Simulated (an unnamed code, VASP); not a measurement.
# One calculation of Cu, two programs

INCAR

```
SYSTEM = Cu
PREC = Accurate
ENCUT = 520
EDIFF = 1E-6
ISMEAR = 0
SIGMA = 0.15
LREAL = .FALSE.
LASPH = .TRUE.
NELM = 80
ALGO = Fast
ISIF = 2
LWAVE = .FALSE.
LCHARG = .FALSE.
GGA = CA
NBANDS = 12
```

The input KPOINTS:

```
regular mesh
0
G
  22 22 22
  0 0 0
```

The input POSCAR:

```
Cu
1.0
   -1.4452500000      1.4452500000      1.3578500000
    1.4452500000     -1.4452500000      1.3578500000
    1.4452500000      1.4452500000     -1.3578500000
Cu
1
Direct
    0.0000000000      0.0000000000      0.0000000000
```

Input for the unnamed code:

```yaml
crystal:
  lattice:
    - [-1.44525, 1.44525, 1.35785]
    - [1.44525, -1.44525, 1.35785]
    - [1.44525, 1.44525, -1.35785]
  atoms:
    - { symbol: Cu, position: [0.0, 0.0, 0.0] }
basis:
  ecutwfc: 520.0
kpoints:
  mp_grid: { grid: [22, 22, 22] }
hamiltonian:
  xc: lda
  pseudopotentials: { kind: paw, paw: { folder: soft_1 } }
scf:
  occupations: { method: gaussian, width: 0.15 }
output:
  forces: true
  stress: true
  eigenvalues: true
  write_density: true
  write_potential: true
  elf: true
  volumetric_format: npy
```

Alike in both runs: task single point; functional LDA; k mesh 22 × 22 × 22; occupations gaussian, width 0.15 eV; no spin polarisation.

```csv
,VASP,unnamed code
version,VASP 6.6.1,unnamed code
potentials or method,"VASP PAW LDA potentials, release 64 (Cu), cutoff 520 eV","scalar-relativistic, plane waves, PAW"
valence electrons in the cell,11,19
```

|  | VASP | unnamed code | unnamed code less VASP |
| --- | --- | --- | --- |
| gap on the k mesh at the Fermi level (eV) | none | none | - |
| pressure (GPa) | -5.3 | -6.3 | -1.06 |
| traceless stress, the component that is largest in VASP (GPa) | -0.06 | -0.06 | +0.004 |

LDA's correlation is that of Perdew and Zunger in VASP and of Perdew and Wang (1992) in the unnamed code. A gap of «none» marks a metal or a gap that the smearing closes. VASP's potentials hold 11 valence electrons a cell and the unnamed code's 19, so a difference there can come from the potentials and not from the codes.

Run times:

|  | unnamed code | VASP |
| --- | --- | --- |
| wall time | 4.7 s | not given |
| run on | 1 thread | 1 core |
| processor | AMD EPYC 9R45 (Zen 5) | Intel Xeon 6975P-C (Granite Rapids) |
| launch command | `dft run input.yaml --threads 1 --pin off --max-ram 2048MiB --backend cpu --events-out ev --progress --plain --runs-dir out` | `mpirun -np 1 vasp_std > vasp.out` |

Each time is that of a single run on a shared host, so it is rough. A run may also have computed things that aren't shown. The unnamed code was a development build. These times show the scale of the cost.
